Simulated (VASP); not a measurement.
A run of VASP 6.6.1 is set up as follows.

File INCAR:

```
  PREC = Accurate
  ENCUT = 520
  EDIFF = 1E-6
  ISMEAR = 1
  SIGMA = 0.15
  LREAL = F
  LASPH = T
  NELM = 60
  ALGO = Normal
  ISIF = 2
  LWAVE = F
  LCHARG = T
  LELF = T
  LVHAR = T
  NBANDS = 16
```

KPOINTS

```
Automatic mesh
0
Gamma
  5 5 5
```

File POSCAR:

```
LaMg3
1.0
    4.7526530000      0.0000000000      0.0000000000
    0.0000000000      4.7526530000      0.0000000000
    0.0000000000      0.0000000000      4.9668650000
La Mg
1 3
Direct
   -0.0210408797      0.0000000000      0.0000000000
    0.5000000000      0.0000000000      0.5000000000
    0.5000000000      0.5000000000      0.0000000000
    0.0000000000      0.5000000000      0.5000000000
```

Potentials or basis: VASP PAW LDA potentials, release 64 (La, Mg).

Command:

```bash
$ cat potpaw_LDA.64/La/POTCAR potpaw_LDA.64/Mg/POTCAR > POTCAR
$ mpirun -np 1 vasp_std > vasp.out
```

**Question.** What does it give for the largest force?

**Answer.** 0.460 eV/Å.

**Question.** Predict the pressure.

**Answer.** -2.5 GPa.

Stress tensor (GPa, compression positive):
```
-2.53  0.00  0.00
 0.00 -2.47  0.00
 0.00  0.00 -2.61
```

The LDA single point behind this (4 atoms in its input) took 31 s (wall time) on one MPI rank of Intel Xeon Platinum 8375C (Ice Lake). The host was shared, so the time is rough.
